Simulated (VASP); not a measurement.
# InAs (F-43m) in VASP: further runs

The runs below take InAs through single point, relaxation of cell and atoms, with LDA.

All numbers are computed with VASP 6.6.1; they aren't measurements. Logs are shortened: lines on timing, memory, paths and dates and some standing lists are left out, and cuts for length are marked.

### 1 The cell of the first run

It takes space group F-43m (No. 216, cubic). Conventional cell: a = 6.026 Å, b = 6.026 Å, c = 6.026 Å, α = 90.00°, β = 90.00°, γ = 90.00°. Within 3.4 Å of In (site symmetry -43m) lie 4 As at 2.61 Å. Within 3.4 Å of As (site symmetry -43m) lie 4 In at 2.61 Å.

### 2 Single point, LDA

File INCAR:

```
SYSTEM = InAs
PREC     = Accurate       ! precision mode
ENCUT    = 500            ! plane-wave cutoff, eV
EDIFF    = 1E-6           ! SCF threshold, eV
ISMEAR   = 0              ! smearing method
SIGMA    = 0.1            ! smearing width, eV
LREAL    = .False.        ! projectors in reciprocal space
LASPH    = .True.         ! aspherical terms in the spheres
NELM     = 120            ! most SCF steps
ALGO     = Normal         ! electronic algorithm
ISIF     = 2              ! what is computed and relaxed
LWAVE    = .False.        ! write WAVECAR
LCHARG   = .False.        ! write CHGCAR
NBANDS   = 16             ! bands
GGA_COMPAT= .False.
```

File KPOINTS:

```
regular mesh
0
Gamma
  12 12 12
  0 0 0
```

File POSCAR:

```
InAs
1.0
    0.0000000000      3.0130178174      3.0130178174
    3.0130178174      0.0000000000      3.0130178174
    3.0130178174      3.0130178174      0.0000000000
In As
1 1
Direct
    0.0000000000      0.0000000000      0.0000000000
    0.2500000000      0.2500000000      0.2500000000
```

Potentials or basis: VASP PAW LDA potentials, release 64 (In_d, As).

On the command line:

```console
$ cat potpaw_LDA.64/In_d/POTCAR potpaw_LDA.64/As/POTCAR > POTCAR
$ mpirun -np 1 vasp_std > vasp.out
```

OUTCAR:

```text
SYSTEM = InAs
   PREC = Accurate
   ENCUT = 500
   EDIFF = 1E-6
   ISMEAR = 0
   LREAL = .False.
   LASPH = .True.
   NELM = 120
   ISIF = 2

 ion  position               nearest neighbor table
   1  0.000  0.000  0.000-   2 2.61   2 2.61   2 2.61   2 2.61
   2  0.250  0.250  0.250-   1 2.61   1 2.61   1 2.61   1 2.61

  LATTYP: Found a face centered cubic cell.
 ALAT       =     6.0260356348

  Lattice vectors:

 A1 = (   0.0000000000,   3.0130178174,   3.0130178174)
 A2 = (   3.0130178174,   0.0000000000,   3.0130178174)
 A3 = (   3.0130178174,   3.0130178174,   0.0000000000)

Analysis of symmetry for initial positions (statically):
=====================================================================
 Subroutine PRICEL returns:
 Original cell was already a primitive cell.

 Routine SETGRP: Setting up the symmetry group for a
 face centered cubic supercell.

 Subroutine GETGRP returns: Found 24 space group operations
 (whereof 24 operations were pure point group operations)
 out of a pool of 48 trial point group operations.

The static configuration has the point symmetry T_d .

Analysis of symmetry for dynamics (positions and initial velocities):
=====================================================================
 Subroutine PRICEL returns:
 Original cell was already a primitive cell.

 Routine SETGRP: Setting up the symmetry group for a
 face centered cubic supercell.

 Subroutine GETGRP returns: Found 24 space group operations
 (whereof 24 operations were pure point group operations)
 out of a pool of 48 trial point group operations.

The dynamic configuration has the point symmetry T_d .

 Subroutine INISYM returns: Found 24 space group operations
 (whereof 24 operations are pure point group operations),
 and found     1 'primitive' translations

----------------------------------------------------------------------------------------

                                     Primitive cell

  volume of cell :      54.7060

  direct lattice vectors                    reciprocal lattice vectors
     0.000000000  3.013017817  3.013017817    -0.165946579  0.165946579  0.165946579
     3.013017817  0.000000000  3.013017817     0.165946579 -0.165946579  0.165946579
     3.013017817  3.013017817  0.000000000     0.165946579  0.165946579 -0.165946579

  length of vectors
     4.261050661  4.261050661  4.261050661     0.287427907  0.287427907  0.287427907

  position of ions in fractional coordinates (direct lattice)
     0.000000000  0.000000000  0.000000000
     0.250000000  0.250000000  0.250000000

  ion indices of the primitive-cell ions
   primitive index   ion index
                 1           1
                 2           2

----------------------------------------------------------------------------------------

 KPOINTS: regular mesh

Automatic generation of k-mesh.
 Grid dimensions read from file:
 generate k-points for:   12   12   12

 Generating k-lattice:

  Cartesian coordinates                     Fractional coordinates (reciprocal lattice)
    -0.013828882  0.013828882  0.013828882     0.083333333  0.000000000  0.000000000
     0.013828882 -0.013828882  0.013828882     0.000000000  0.083333333  0.000000000
     0.013828882  0.013828882 -0.013828882     0.000000000  0.000000000  0.083333333

  Length of vectors
     0.023952326  0.023952326  0.023952326

  Shift w.r.t. Gamma in fractional coordinates (k-lattice)
     0.000000000  0.000000000  0.000000000

 Subroutine IBZKPT returns following result:
 ===========================================

 Found     72 irreducible k-points:

 Following reciprocal coordinates:
            Coordinates               Weight
  0.000000  0.000000  0.000000      1.000000
  0.083333  0.000000  0.000000      8.000000
  0.166667  0.000000  0.000000      8.000000
  0.250000  0.000000  0.000000      8.000000
  0.333333  0.000000  0.000000      8.000000
  0.416667  0.000000  0.000000      8.000000
[... 16 lines left out ...]
  0.500000  0.166667  0.000000     24.000000
 -0.416667  0.166667  0.000000     24.000000
 [... further k-points ...]
   k-points           NKPTS =     72   k-points in BZ     NKDIM =     72   number of bands    NBANDS=     16
   number of dos      NEDOS =    301   number of ions     NIONS =      2
   total plane-waves  NPLWV =  32768
   dimension x,y,z NGX =    32 NGY =   32 NGZ =   32
   dimension x,y,z NGXF=    64 NGYF=   64 NGZF=   64
   ions per type =               1   1
   NGX,Y,Z   is equivalent  to a cutoff of  12.48, 12.48, 12.48 a.u.
   NGXF,Y,Z  is equivalent  to a cutoff of  24.97, 24.97, 24.97 a.u.
 SYSTEM =  InAs
   PREC   = accura    normal or accurate (medium, high low for compatibility)
   ISTART =      0    job   : 0-new  1-cont  2-samecut
   ICHARG =      2    charge: 1-file 2-atom 10-const
   ISPIN  =      1    spin polarized calculation?
   LNONCOLLINEAR =      F non collinear calculations
   LSORBIT =      F    spin-orbit coupling
   LASPH  =      T    aspherical Exc in radial PAW
   ENCUT  =  500.0 eV  36.75 Ry    6.06 a.u.   7.77  7.77  7.77*2*pi/ulx,y,z
   NELM   =    120;   NELMIN=  2; NELMDL= -5     # of ELM steps
   EDIFF  = 0.1E-05   stopping-criterion for ELM
   LREAL  =      F    real-space projection
   EDIFFG = 0.1E-04   stopping-criterion for IOM
   NSW    =      0    number of steps for IOM
   IBRION =     -1    ionic relax: 0-MD 1-quasi-New 2-CG
   NFREE  =      0    steps in history (QN), initial steepest desc. (CG)
   ISIF   =      2    stress and relaxation
   ISYM   =      2    0-nonsym 1-usesym 2-fastsym
   POTIM  = 0.5000    time-step for ionic-motion
   TEBEG  =    0.0;   TEEND  =   0.0 temperature during run
   PSTRESS=    0.0 pullay stress
   NELECT =      18.0000    total number of electrons
   NUPDOWN=      -1.0000    fix difference up-down
   EMIN   =  10.00;   EMAX   =-10.00  energy-range for DOS
   EFERMI =   0.00;   METHOD = LEGACY
   ISMEAR =     0;   SIGMA  =   0.10  broadening in eV -4-tet -1-fermi 0-gaus
   EFERMI_NEDOS =   21; number of points for ismear=-14 and -15
   IALGO  =     38    algorithm
   IMIX   =      4    mixing-type and parameters
     AMIX     =   0.40;   BMIX     =  1.00
     AMIX_MAG =   1.60;   BMIX_MAG =  1.00
  volume/ion in A,a.u.               =      27.35       184.59
[... 37 lines left out ...]
      3      -9.9339      2.00000
      4      -9.8009      2.00000
      5      -9.8009      2.00000
      6      -7.5377      2.00000
[... 8 lines left out ...]
     15      14.1900      0.00000
     16      14.1900      0.00000

 k-point     2 :       0.0833    0.0000    0.0000
  band No.  band energies     occupation
      1      -9.9441      2.00000
      2      -9.9310      2.00000
      3      -9.9310      2.00000
      4      -9.8010      2.00000
      5      -9.8010      2.00000
      6      -7.4631      2.00000
[... 8 lines left out ...]
     15      13.5491      0.00000
     16      13.5491      0.00000

 k-point     3 :       0.1667    0.0000    0.0000
  band No.  band energies     occupation
      1      -9.9709      2.00000
      2      -9.9236      2.00000
      3      -9.9236      2.00000
      4      -9.8009      2.00000
      5      -9.8009      2.00000
      6      -7.2477      2.00000
[... 8 lines left out ...]
     15      13.0288      0.00000
     16      13.0288      0.00000

 k-point     4 :       0.2500    0.0000    0.0000
  band No.  band energies     occupation
      1     -10.0053      2.00000
      2      -9.9144      2.00000
      3      -9.9144      2.00000
      4      -9.7997      2.00000
      5      -9.7997      2.00000
      6      -6.9177      2.00000
[... 8 lines left out ...]
     15      12.9897      0.00000
     16      12.9897      0.00000

 k-point     5 :       0.3333    0.0000    0.0000
  band No.  band energies     occupation
      1     -10.0374      2.00000
      2      -9.9067      2.00000
      3      -9.9067      2.00000
      4      -9.7970      2.00000
      5      -9.7970      2.00000
      6      -6.5257      2.00000
[... 8 lines left out ...]
     15      13.5071      0.00000
     16      13.5071      0.00000

 k-point     6 :       0.4167    0.0000    0.0000
  band No.  band energies     occupation
      1     -10.0598      2.00000
      2      -9.9021      2.00000
      3      -9.9021      2.00000
      4      -9.7939      2.00000
      5      -9.7939      2.00000
      6      -6.1738      2.00000
[... 8 lines left out ...]
     15      14.4340      0.00000
     16      14.4340      0.00000

 k-point     7 :       0.5000    0.0000    0.0000
  band No.  band energies     occupation
      1     -10.0678      2.00000
      2      -9.9006      2.00000
      3      -9.9006      2.00000
      4      -9.7925      2.00000
      5      -9.7925      2.00000
      6      -6.0233      2.00000
[... 8 lines left out ...]
     15      15.1817      0.00000
     16      15.1817      0.00000

 k-point     8 :       0.0833    0.0833    0.0000
  band No.  band energies     occupation
      1      -9.9506      2.00000
      2      -9.9284      2.00000
      3      -9.9284      2.00000
      4      -9.8030      2.00000
      5      -9.7993      2.00000
      6      -7.4384      2.00000
[... 8 lines left out ...]
     15      12.8318      0.00000
     16      14.2646      0.00000

 k-point     9 :       0.1667    0.0833    0.0000
  band No.  band energies     occupation
      1      -9.9725      2.00000
      2      -9.9223      2.00000
      3      -9.9209      2.00000
      4      -9.8050      2.00000
      5      -9.7977      2.00000
      6      -7.2702      2.00000
[... 8 lines left out ...]
     15      13.1561      0.00000
     16      13.8555      0.00000
[... 172 lines left out ...]
 k-point    19 :       0.1667    0.1667    0.0000
  band No.  band energies     occupation
      1      -9.9924      2.00000
      2      -9.9131      2.00000
      3      -9.9131      2.00000
      4      -9.8096      2.00000
      5      -9.7949      2.00000
      6      -7.1526      2.00000
[... 8 lines left out ...]
     15      13.7523      0.00000
     16      14.4861      0.00000

 k-point    20 :       0.2500    0.1667    0.0000
  band No.  band energies     occupation
      1     -10.0187      2.00000
      2      -9.9045      2.00000
      3      -9.9030      2.00000
      4      -9.8131      2.00000
      5      -9.7922      2.00000
      6      -6.9077      2.00000
[... 8 lines left out ...]
     15      14.4006      0.00000
     16      14.4401      0.00000

 k-point    21 :       0.3333    0.1667    0.0000
  band No.  band energies     occupation
      1     -10.0448      2.00000
      2      -9.8982      2.00000
      3      -9.8939      2.00000
      4      -9.8139      2.00000
      5      -9.7899      2.00000
      6      -6.5676      2.00000
[... 8 lines left out ...]
     15      14.4109      0.00000
     16      14.5975      0.00000

 k-point    22 :       0.4167    0.1667    0.0000
  band No.  band energies     occupation
      1     -10.0655      2.00000
      2      -9.8947      2.00000
      3      -9.8882      2.00000
      4      -9.8110      2.00000
      5      -9.7887      2.00000
      6      -6.1970      2.00000
[... 8 lines left out ...]
     15      14.4819      0.00000
     16      15.2356      0.00000

 k-point    23 :       0.5000    0.1667    0.0000
  band No.  band energies     occupation
      1     -10.0770      2.00000
      2      -9.8936      2.00000
      3      -9.8862      2.00000
      4      -9.8057      2.00000
      5      -9.7902      2.00000
      6      -5.9151      2.00000
[... 8 lines left out ...]
     15      14.7772      0.00000
     16      15.3026      0.00000

 k-point    24 :      -0.4167    0.1667    0.0000
  band No.  band energies     occupation
      1     -10.0768      2.00000
      2      -9.8941      2.00000
      3      -9.8878      2.00000
      4      -9.8005      2.00000
      5      -9.7946      2.00000
      6      -5.8705      2.00000
[... 8 lines left out ...]
     15      14.1236      0.00000
     16      14.4981      0.00000

 [... further k-points ...]

------------------------ aborting loop because EDIFF is reached ----------------------------------------

  FORCE on cell =-STRESS in cart. coord.  units (eV):
  Direction    XX          YY          ZZ          XY          YZ          ZX
  --------------------------------------------------------------------------------------
  -------------------------------------------------------------------------------------
  Total        0.0491978      0.0491978      0.0491978      0.0000000      0.0000000      0.0000000
  in kB        1.4408568      1.4408568      1.4408568      0.0000000      0.0000000      0.0000000
  external PRESSURE =       1.4408568 kB  Pullay stress =       0.0000000 kB

 VOLUME and BASIS-vectors are now :
 -----------------------------------------------------------------------------
  energy-cutoff  :      500.00
  volume of cell :       54.71
      direct lattice vectors                 reciprocal lattice vectors
     0.000000000  3.013017817  3.013017817    -0.165946579  0.165946579  0.165946579
     3.013017817  0.000000000  3.013017817     0.165946579 -0.165946579  0.165946579
     3.013017817  3.013017817  0.000000000     0.165946579  0.165946579 -0.165946579

 POSITION                                       TOTAL-FORCE (eV/Angst)
 -----------------------------------------------------------------------------------
      0.00000      0.00000      0.00000        -0.000000     -0.000000      0.000000
      1.50651      1.50651      1.50651         0.000000      0.000000     -0.000000
 -----------------------------------------------------------------------------------
    total drift:                               -0.000000     -0.000000     -0.000000

  FREE ENERGIE OF THE ION-ELECTRON SYSTEM (eV)
  ---------------------------------------------------
  free  energy   TOTEN  =        -9.0298427484 eV

  energy  without entropy=       -9.0296936319  energy(sigma->0) =       -9.02976819
```

Wall time 35 s (1 thread of Intel Xeon 8481C, shared host); peak memory 0.19 GiB.

Results:

| Item | Value |
| --- | --- |
| Free energy | -9.0298 eV |
| Pressure | 0.1 GPa |
| Band gap on the k mesh | zero (filled and empty bands touch) |

Levels at points of the mesh, in eV from the Fermi level:
| k point | band 6 | band 7 | band 8 | band 9 | band 10 | band 11 | band 12 | band 13 |
| --- | --- | --- | --- | --- | --- | --- | --- | --- |
| (0.00, 0.00, 0.00) | -12.04 | -0.40 | -0.06 | -0.06 | -0.06 | 3.77 | 3.77 | 3.77 |
| (0.50, 0.00, 0.00) | -10.53 | -5.95 | -1.07 | -1.07 | 0.77 | 4.56 | 4.56 | 6.64 |
| (0.50, 0.50, 0.00) | -9.97 | -6.02 | -2.44 | -2.44 | 1.35 | 1.90 | 9.01 | 9.15 |

Caveat: semilocal functionals underestimate gaps, and a narrow one can read as zero; spin-orbit coupling is left out, which moves the levels of the heavy elements.

### 3 Single point, LDA

This run uses another cell than the first one, of 28.47 Å³/atom.

File INCAR:

```
PREC = Accurate
ENCUT = 500
EDIFF = 1E-6
ISMEAR = 0
SIGMA = 0.1
LREAL = F
LASPH = T
NELM = 120
ALGO = Normal
ISIF = 2
LWAVE = F
LCHARG = F
NBANDS = 16
GGA_COMPAT = F
```

File KPOINTS:

```
Automatic mesh
0
Gamma
  6 6 6
```

File POSCAR:

```
InAs
1.0
    0.0000000000      3.0535616600      3.0535616600
    3.0535616600      0.0000000000      3.0535616600
    3.0535616600      3.0535616600      0.0000000000
In As
1 1
Direct
    0.0000000000      0.0000000000      0.0000000000
    0.2500000000      0.2500000000      0.2500000000
```

Potentials or basis: VASP PAW LDA potentials, release 64 (In_d, As).

On the command line:

```console
$ cat potpaw_LDA.64/In_d/POTCAR potpaw_LDA.64/As/POTCAR > POTCAR
$ mpirun -np 1 vasp_std > vasp.out
```

It took 8.8 s on 1 thread of Intel Xeon 8481C, shared host; peak memory 0.16 GiB.

It converged, with:

```yaml
Free_energy: -8.9971 eV
Pressure: -2.0 GPa
Band_gap_on_the_k_mesh: zero (filled and empty bands touch)
```

Levels at points of the mesh, in eV from the Fermi level:
| k point | band 6 | band 7 | band 8 | band 9 | band 10 | band 11 | band 12 | band 13 |
| --- | --- | --- | --- | --- | --- | --- | --- | --- |
| (0.00, 0.00, 0.00) | -11.76 | -0.58 | -0.03 | -0.03 | -0.03 | 3.77 | 3.77 | 3.77 |
| (0.50, 0.00, 0.00) | -10.37 | -5.73 | -0.99 | -0.99 | 0.71 | 4.55 | 4.55 | 6.61 |
| (0.50, 0.50, 0.00) | -9.85 | -5.83 | -2.28 | -2.28 | 1.43 | 1.91 | 8.78 | 8.89 |

Caveat: semilocal functionals underestimate gaps, and a narrow one can read as zero; spin-orbit coupling is left out, which moves the levels of the heavy elements.

### 4 Relaxation of cell and atoms, LDA

This run uses another cell than the first one, of 28.47 Å³/atom.

File INCAR:

```
PREC = Accurate ; ENCUT = 500
EDIFF = 1E-7 ; ISMEAR = 0
SIGMA = 0.1 ; LREAL = False
LASPH = True ; NELM = 120
ALGO = Normal ; ISIF = 3
LWAVE = False ; LCHARG = False
IBRION = 2 ; NSW = 100
EDIFFG = -0.002 ; GGA_COMPAT = False
NELMIN = 4
```

File KPOINTS:

```
regular mesh
0
Gamma
  12 12 12
```

POSCAR is that of step 3.

On the command line:

```console
$ cat potpaw_LDA.64/In_d/POTCAR potpaw_LDA.64/As/POTCAR > POTCAR
$ mpirun -np 1 vasp_std > vasp.out
```

Run time: 1.7 min. Hardware: 1 thread of Intel Xeon 8481C, shared host; peak memory 0.2 GiB.

It converged, with:

- Free energy: -9.0304 eV
- Relaxed volume: 27.42 Å³/atom
- Relaxed cell: a = 4.265 Å, b = 4.265 Å, c = 4.265 Å, α = 60.00°, β = 60.00°, γ = 60.00°
- Space group after relaxing (to 0.1 Å): F-43m (No. 216)
- Energy gained by relaxing: 7.0 meV/atom
- Ionic steps: 6
- Pressure after relaxing: 0.0 GPa
- Band gap on the k mesh: zero (filled and empty bands touch)

The path:
| step | energy change (eV) | largest force (eV/Å) | pressure (GPa) | volume (Å³) |
| --- | --- | --- | --- | --- |
| 1 | 0.0000 | 0.0000 | -2.07 | 56.94 |
| 2 | -0.0113 | 0.0000 | 1.02 | 53.96 |
| 3 | -0.0140 | 0.0000 | -0.01 | 54.85 |
| 4 | -0.0140 | 0.0000 | 0.04 | 54.81 |
| 5 | -0.0140 | 0.0000 | -0.02 | 54.86 |
| 6 | -0.0140 | 0.0000 | 0.00 | 54.84 |

Final structure:
```
CELL_PARAMETERS angstrom
0.00000 3.01556 3.01556
3.01556 0.00000 3.01556
3.01556 3.01556 0.00000
ATOMIC_POSITIONS crystal
In 0.00000 0.00000 0.00000
As 0.25000 0.25000 0.25000
```

Levels at points of the mesh, in eV from the Fermi level:
```csv
k point,band 6,band 7,band 8,band 9,band 10,band 11,band 12,band 13
"(0.00, 0.00, 0.00)",-12.02,-0.41,-0.06,-0.06,-0.06,3.77,3.77,3.77
"(0.50, 0.00, 0.00)",-10.52,-5.94,-1.07,-1.07,0.77,4.55,4.55,6.64
"(0.50, 0.50, 0.00)",-9.96,-6.01,-2.43,-2.43,1.35,1.90,8.99,9.13
```

Caveat: semilocal functionals underestimate gaps, and a narrow one can read as zero; spin-orbit coupling is left out, which moves the levels of the heavy elements.

### 5 Overview

```csv
task,cell,k mesh,gap on the mesh (eV),pressure (GPa)
single point,"a = 4.261 Å, angles 60.0°, 2 atoms",12 × 12 × 12,none,0.1
single point,"a = 4.318 Å, angles 60.0°, 2 atoms",6 × 6 × 6,none,-2.0
relaxation of cell and atoms,"relaxed from a = 4.318 Å, angles 60.0°, 2 atoms",12 × 12 × 12,none,0.0
```

Alike in all rows: level LDA; potentials or basis VASP PAW LDA potentials, release 64 (In_d, As); no spin polarisation; cutoff (eV) 500; smearing gaussian 0.1 eV.

Caveats: semilocal functionals underestimate gaps, and a narrow one can read as zero; spin-orbit coupling is left out, which moves the levels of the heavy elements.

Total energies depend on the potentials used, so only differences within one code and one set of settings carry meaning.
